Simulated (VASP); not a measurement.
# Ni (Fm-3m) in VASP: single point with PBEsol

Aim: the single point of Ni with PBEsol.

Everything below comes from runs of VASP 6.6.1. Logs are shortened: lines on timing, memory, paths and dates and some standing lists are left out, and cuts for length are marked.

### Step 1. The cell of the first run

It takes space group Fm-3m (No. 225, cubic). Conventional cell: a = 3.524 Å, b = 3.524 Å, c = 3.524 Å, α = 90.00°, β = 90.00°, γ = 90.00°. Within 3.3 Å of Ni (site symmetry m-3m) lie 12 Ni at 2.49 Å.

### Step 2. Single point, PBEsol, collinear spin, ferromagnetic start

Input file POSCAR:

```
Ni
1.0
    0.0000000000      1.7619350000      1.7619350000
    1.7619350000      0.0000000000      1.7619350000
    1.7619350000      1.7619350000      0.0000000000
Ni
1
Direct
    0.0000000000      0.0000000000      0.0000000000
```

Input file INCAR.step1:

```
SYSTEM = Ni
PREC = Accurate
ENCUT = 520
EDIFF = 1E-6
ISMEAR = 1
SIGMA = 0.2
LREAL = .FALSE.
LASPH = .TRUE.
NELM = 200
ALGO = Normal
ISIF = 2
LWAVE = .FALSE.
LCHARG = .TRUE.
ISPIN = 2
MAGMOM = 1.5
LMAXMIX = 4
GGA = PS
NBANDS = 15
GGA_COMPAT = .FALSE.
NEDOS = 2001
LORBIT = 11
```

Input file KPOINTS.step1:

```
Automatic mesh
0
G
  16 16 16
  0 0 0
```

Input file INCAR.step2:

```
SYSTEM = Ni
PREC = Accurate
ENCUT = 520
EDIFF = 1E-6
ISMEAR = -5
SIGMA = 0.2
LREAL = .FALSE.
LASPH = .TRUE.
NELM = 200
ALGO = Normal
ISIF = 2
LWAVE = .FALSE.
LCHARG = .FALSE.
ISPIN = 2
MAGMOM = 1.5
LORBIT = 11
LMAXMIX = 4
GGA = PS
NEDOS = 1001
ICHARG = 11
GGA_COMPAT = .FALSE.
```

Input file KPOINTS.step2:

```
Automatic mesh
0
G
  24 24 24
  0 0 0
```

Potentials or basis: VASP PAW PBE potentials, release 64 (Ni).

Run with:

```bash
> cat potpaw_PBE.64/Ni/POTCAR > POTCAR
> cp INCAR.step1 INCAR
> cp KPOINTS.step1 KPOINTS
> mpirun -np 1 vasp_std > vasp.out
> cp INCAR.step2 INCAR
> cp KPOINTS.step2 KPOINTS
> mpirun -np 1 vasp_std > vasp.out
```

OUTCAR:

```text
SYSTEM = Ni
   PREC = Accurate
   ENCUT = 520
   EDIFF = 1E-6
   ISMEAR = -5
   LREAL = .FALSE.
   LASPH = .TRUE.
   NELM = 200
   ISIF = 2
   ISPIN = 2
   LORBIT = 11
   GGA = PS
   ICHARG = 11

 ion  position               nearest neighbor table
   1  0.000  0.000  0.000-

  LATTYP: Found a face centered cubic cell.
 ALAT       =     3.5238700000

  Lattice vectors:

 A1 = (   0.0000000000,   1.7619350000,   1.7619350000)
 A2 = (   1.7619350000,   0.0000000000,   1.7619350000)
 A3 = (   1.7619350000,   1.7619350000,   0.0000000000)

Analysis of symmetry for initial positions (statically):
=====================================================================
 Subroutine PRICEL returns:
 Original cell was already a primitive cell.

 Routine SETGRP: Setting up the symmetry group for a
 face centered cubic supercell.

 Subroutine GETGRP returns: Found 48 space group operations
 (whereof 48 operations were pure point group operations)
 out of a pool of 48 trial point group operations.

The static configuration has the point symmetry O_h .

Analysis of symmetry for dynamics (positions and initial velocities):
=====================================================================
 Subroutine PRICEL returns:
 Original cell was already a primitive cell.

 Routine SETGRP: Setting up the symmetry group for a
 face centered cubic supercell.

 Subroutine GETGRP returns: Found 48 space group operations
 (whereof 48 operations were pure point group operations)
 out of a pool of 48 trial point group operations.

The dynamic configuration has the point symmetry O_h .

Analysis of structural, dynamic, and magnetic symmetry:
=====================================================================
 Subroutine PRICEL returns:
 Original cell was already a primitive cell.

 Routine SETGRP: Setting up the symmetry group for a
 face centered cubic supercell.

 Subroutine GETGRP returns: Found 48 space group operations
 (whereof 48 operations were pure point group operations)
 out of a pool of 48 trial point group operations.

The overall configuration has the point symmetry O_h .

 Subroutine INISYM returns: Found 48 space group operations
 (whereof 48 operations are pure point group operations),
 and found     1 'primitive' translations

----------------------------------------------------------------------------------------

                                     Primitive cell

  volume of cell :      10.9396

  direct lattice vectors                    reciprocal lattice vectors
     0.000000000  1.761935000  1.761935000    -0.283778914  0.283778914  0.283778914
     1.761935000  0.000000000  1.761935000     0.283778914 -0.283778914  0.283778914
     1.761935000  1.761935000  0.000000000     0.283778914  0.283778914 -0.283778914

  length of vectors
     2.491752373  2.491752373  2.491752373     0.491519496  0.491519496  0.491519496

  position of ions in fractional coordinates (direct lattice)
     0.000000000  0.000000000  0.000000000

  ion indices of the primitive-cell ions
   primitive index   ion index
                 1           1

----------------------------------------------------------------------------------------

 KPOINTS: Automatic mesh

Automatic generation of k-mesh.
 Grid dimensions read from file:
 generate k-points for:   24   24   24

 Generating k-lattice:

  Cartesian coordinates                     Fractional coordinates (reciprocal lattice)
    -0.011824121  0.011824121  0.011824121     0.041666667  0.000000000  0.000000000
     0.011824121 -0.011824121  0.011824121     0.000000000  0.041666667  0.000000000
     0.011824121  0.011824121 -0.011824121     0.000000000  0.000000000  0.041666667

  Length of vectors
     0.020479979  0.020479979  0.020479979

  Shift w.r.t. Gamma in fractional coordinates (k-lattice)
     0.000000000  0.000000000  0.000000000

 TETIRR: Found   1864 inequivalent tetrahedra from    82944

 Subroutine IBZKPT returns following result:
 ===========================================

 Found    413 irreducible k-points:

 Following reciprocal coordinates:
            Coordinates               Weight
  0.000000  0.000000  0.000000      1.000000
  0.041667  0.000000  0.000000      8.000000
  0.083333  0.000000  0.000000      8.000000
  0.125000  0.000000  0.000000      8.000000
  0.166667  0.000000  0.000000      8.000000
  0.208333  0.000000  0.000000      8.000000
[... 16 lines left out ...]
  0.416667  0.041667  0.000000     24.000000
  0.458333  0.041667  0.000000     24.000000
 [... further k-points ...]
   k-points           NKPTS =    413   k-points in BZ     NKDIM =    413   number of bands    NBANDS=     10
   number of dos      NEDOS =   1001   number of ions     NIONS =      1
   total plane-waves  NPLWV =   8000
   dimension x,y,z NGX =    20 NGY =   20 NGZ =   20
   dimension x,y,z NGXF=    40 NGYF=   40 NGZF=   40
   ions per type =               1
   NGX,Y,Z   is equivalent  to a cutoff of  13.34, 13.34, 13.34 a.u.
   NGXF,Y,Z  is equivalent  to a cutoff of  26.69, 26.69, 26.69 a.u.
 SYSTEM =  Ni
   PREC   = accura    normal or accurate (medium, high low for compatibility)
   ISTART =      0    job   : 0-new  1-cont  2-samecut
   ICHARG =     11    charge: 1-file 2-atom 10-const
   ISPIN  =      2    spin polarized calculation?
   LNONCOLLINEAR =      F non collinear calculations
   LSORBIT =      F    spin-orbit coupling
   LASPH  =      T    aspherical Exc in radial PAW
   ENCUT  =  520.0 eV  38.22 Ry    6.18 a.u.   4.63  4.63  4.63*2*pi/ulx,y,z
   NELM   =    200;   NELMIN=  2; NELMDL=  0     # of ELM steps
   EDIFF  = 0.1E-05   stopping-criterion for ELM
   LREAL  =      F    real-space projection
[... 7 lines left out ...]
   TEBEG  =    0.0;   TEEND  =   0.0 temperature during run
   PSTRESS=    0.0 pullay stress
   NELECT =      10.0000    total number of electrons
   NUPDOWN=      -1.0000    fix difference up-down
   EMIN   =  10.00;   EMAX   =-10.00  energy-range for DOS
   EFERMI =   0.00;   METHOD = LEGACY
   ISMEAR =    -5;   SIGMA  =   0.20  broadening in eV -4-tet -1-fermi 0-gaus
   EFERMI_NEDOS =   21; number of points for ismear=-14 and -15
   IALGO  =     38    algorithm
   IMIX   =      4    mixing-type and parameters
     AMIX     =   0.40;   BMIX     =  1.00
     AMIX_MAG =   1.60;   BMIX_MAG =  1.00
  volume/ion in A,a.u.               =      10.94        73.82
  Fermi-wavevector in a.u.,A,eV,Ry     =   1.588821  3.002436 34.345893  2.524352
  Thomas-Fermi vector in A             =   2.687765
   LORBIT       =     11    0 simple, 1 ext, 2 COOP (PROOUT), +10 PAW based schemes
   GGA     = PS    functional components
   LHFCALC =     F    Hartree Fock is set to
   AEXX    =    0.0000 exact exchange contribution
   IVDW    =     0    specifies the selected vdW correction
   LEPSILON=     F    determine dielectric tensor
   LRPA    =     F    only Hartree local field effects (RPA)
 spin polarized calculation
 Fermi weights with tetrahedron method with Bloechl corrections
  energy-cutoff  :      520.00
  volume of cell :       10.94
 maximum number of plane-waves:       307

 number of electron      10.0000010 magnetization       0.5937183

 Free energy of the ion-electron system (eV)
  ---------------------------------------------------
  ext. energy  EPLUGINS =         0.00000000
  ---------------------------------------------------
  free energy    TOTEN  =        -6.11545573 eV

  energy without entropy =       -6.11545573  energy(sigma->0) =       -6.11545573

 E-fermi :   9.1121     XC(G=0): -13.4019

 val. band max:        9.1486316816   @ k =  -0.4583   0.5000   0.0417
 cond. band min:       9.0789163247   @ k =   0.3750   0.0833   0.0000
 fundamental gap:     -0.0697153569
 Fermi energy:         9.1121099148

 spin component 1

 k-point     1 :       0.0000    0.0000    0.0000
  band No.  band energies     occupation
      1       0.0930      1.00000
      2       6.7182      1.00000
      3       6.7182      1.00000
      4       6.7182      1.00000
      5       7.8839      1.00000
      6       7.8839      1.00000
      7      32.7616      0.00000
      8      36.5614      0.00000
      9      36.5614      0.00000
     10      36.5614      0.00000

 k-point     2 :       0.0417    0.0000    0.0000
  band No.  band energies     occupation
      1       0.1608      1.00000
      2       6.7005      1.00000
      3       6.7336      1.00000
      4       6.7336      1.00000
      5       7.8772      1.00000
      6       7.8772      1.00000
      7      32.5673      0.00000
      8      35.5018      0.00000
      9      36.3813      0.00000
     10      36.3813      0.00000
[... 274 lines left out ...]
 k-point    24 :       0.4583    0.0417    0.0000
  band No.  band energies     occupation
      1       4.2884      1.00000
      2       6.7206      1.00000
      3       6.7787      1.00000
      4       7.8776      1.00000
      5       8.5282      1.00000
      6       8.9396      0.75956
      7      15.5031      0.00000
      8      31.0511      0.00000
      9      32.7328      0.00000
     10      33.4344      0.00000

 [... further k-points ...]

 spin component 2

 k-point     1 :       0.0000    0.0000    0.0000
  band No.  band energies     occupation
      1       0.0749      1.00000
      2       7.4110      1.00000
      3       7.4110      1.00000
      4       7.4110      1.00000
      5       8.4583      1.00000
      6       8.4583      1.00000
      7      32.6455      0.00000
      8      36.5560      0.00000
      9      36.5560      0.00000
     10      36.5560      0.00000

 k-point     2 :       0.0417    0.0000    0.0000
  band No.  band energies     occupation
      1       0.1428      1.00000
      2       7.3911      1.00000
      3       7.4270      1.00000
      4       7.4270      1.00000
      5       8.4512      1.00000
      6       8.4512      1.00000
      7      32.4699      0.00000
      8      35.5106      0.00000
      9      36.3897      0.00000
     10      36.3897      0.00000
[... 274 lines left out ...]
 k-point    24 :       0.4583    0.0417    0.0000
  band No.  band energies     occupation
      1       4.6583      1.00000
      2       7.2987      1.00000
      3       7.3700      1.00000
      4       8.1408      1.00000
      5       9.2343      0.00000
      6       9.4375      0.00000
      7      15.8430      0.00000
      8      30.9614      0.00000
      9      32.8160      0.00000
     10      33.5201      0.00000

 [... further k-points ...]

------------------------ aborting loop because EDIFF is reached ----------------------------------------

  FORCE on cell =-STRESS in cart. coord.  units (eV):
  Direction    XX          YY          ZZ          XY          YZ          ZX
  --------------------------------------------------------------------------------------
  -------------------------------------------------------------------------------------
  Total       -0.8015800     -0.8015800     -0.8015800      0.0000000     -0.0000000      0.0000000
  in kB     -117.3972159   -117.3972159   -117.3972159      0.0000000     -0.0000000      0.0000000
  external PRESSURE =    -117.3972159 kB  Pullay stress =       0.0000000 kB

 VOLUME and BASIS-vectors are now :
 -----------------------------------------------------------------------------
  energy-cutoff  :      520.00
  volume of cell :       10.94
      direct lattice vectors                 reciprocal lattice vectors
     0.000000000  1.761935000  1.761935000    -0.283778914  0.283778914  0.283778914
     1.761935000  0.000000000  1.761935000     0.283778914 -0.283778914  0.283778914
     1.761935000  1.761935000  0.000000000     0.283778914  0.283778914 -0.283778914

 POSITION                                       TOTAL-FORCE (eV/Angst)
 -----------------------------------------------------------------------------------
      0.00000      0.00000      0.00000         0.000000      0.000000      0.000000
 -----------------------------------------------------------------------------------
    total drift:                               -0.000000      0.000000      0.000000

  FREE ENERGIE OF THE ION-ELECTRON SYSTEM (eV)
  ---------------------------------------------------
  free  energy   TOTEN  =        -6.1154557282 eV

  energy  without entropy=       -6.1154557282  energy(sigma->0) =       -6.11545573

 total charge

# of ion       s       p       d       tot
------------------------------------------
    1        0.498   0.497   8.308   9.303

 magnetization (x)

# of ion       s       p       d       tot
------------------------------------------
    1       -0.006  -0.023   0.655   0.625
```

Wall time 86 s (1 thread of Intel Xeon (Emerald Rapids), shared host); peak memory 0.19 GiB.

Results:

```yaml
Net_moment: 0.59 μB per cell
Site_moments: Ni +0.62 μB
Valence_electrons_inside_the_program's_atomic_spheres: Ni 9.30
```

Caveat: the PAW data sets were made with another functional, which shifts forces and pressure a little.
